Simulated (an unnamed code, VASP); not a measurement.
Two plane-wave programs on SiO2

```
Si O
1.0
     4.50814   -5.12731    0.00000
     4.50814    5.12731    0.00000
     0.00000    0.00000    8.99270
Si O
8 16
Direct
  0.30688 0.03930 0.90952
  0.46070 0.19312 0.59048
  0.03930 0.30688 0.09048
  0.19312 0.46070 0.40952
  0.96070 0.69312 0.90952
  0.69312 0.96070 0.09048
  0.80688 0.53930 0.59048
  0.53930 0.80688 0.40952
  0.80782 0.80782 0.00000
  0.63210 0.86790 0.25000
  0.69218 0.69218 0.50000
  0.33314 0.66686 0.38701
  0.13210 0.36790 0.25000
  0.86790 0.63210 0.75000
  0.19218 0.19218 0.00000
  0.36790 0.13210 0.75000
  0.00000 0.50000 0.00000
  0.16686 0.83314 0.88701
  0.66686 0.33314 0.61299
  0.83314 0.16686 0.11299
  0.30782 0.30782 0.50000
  0.50000 0.00000 0.00000
  0.00000 0.50000 0.50000
  0.50000 0.00000 0.50000
```

Alike in both runs: task single point; functional LDA; k mesh 4 × 4 × 4; occupations gaussian, width 0.02 eV; no spin polarisation.

|  | VASP | unnamed code |
| --- | --- | --- |
| version | VASP 6.6.1 | unnamed code |
| potentials or method | VASP PAW LDA potentials, release 64 (Si, O) | scalar-relativistic, plane waves, PAW |
| plane-wave cutoff (eV) | 520 | 420 |
| valence electrons in the cell | 128 | 128 |

VASP gave:

* gap on the k mesh at the Fermi level (eV): 5.34
* least direct gap on the mesh (eV): 5.34
* pressure (GPa): -0.9
* rms of the force components (eV/Å): 0.015

What did the unnamed code give for the same quantities?

gap on the k mesh at the Fermi level (eV): 5.35; least direct gap on the mesh (eV): 5.35; pressure (GPa): -1.3; rms of the force components (eV/Å): 0.019.

LDA's correlation is that of Perdew and Zunger in VASP and of Perdew and Wang (1992) in the unnamed code. Atom by atom the forces differ by 0.008 eV/Å (rms over components).

Time and hardware:

- unnamed code: 37 s of wall time on 4 threads of an Intel Xeon at 2.5 GHz (Skylake/Cascade Lake), started by `dft run input.yaml --threads 4 --pin off --max-ram 10240MiB --backend cpu --events-out ev --progress --plain --runs-dir out`.

Each time is that of a single run on a host shared with other jobs, which can slow it. A time includes anything else that the run computed. The unnamed code was a development build. These times show the scale of the cost.
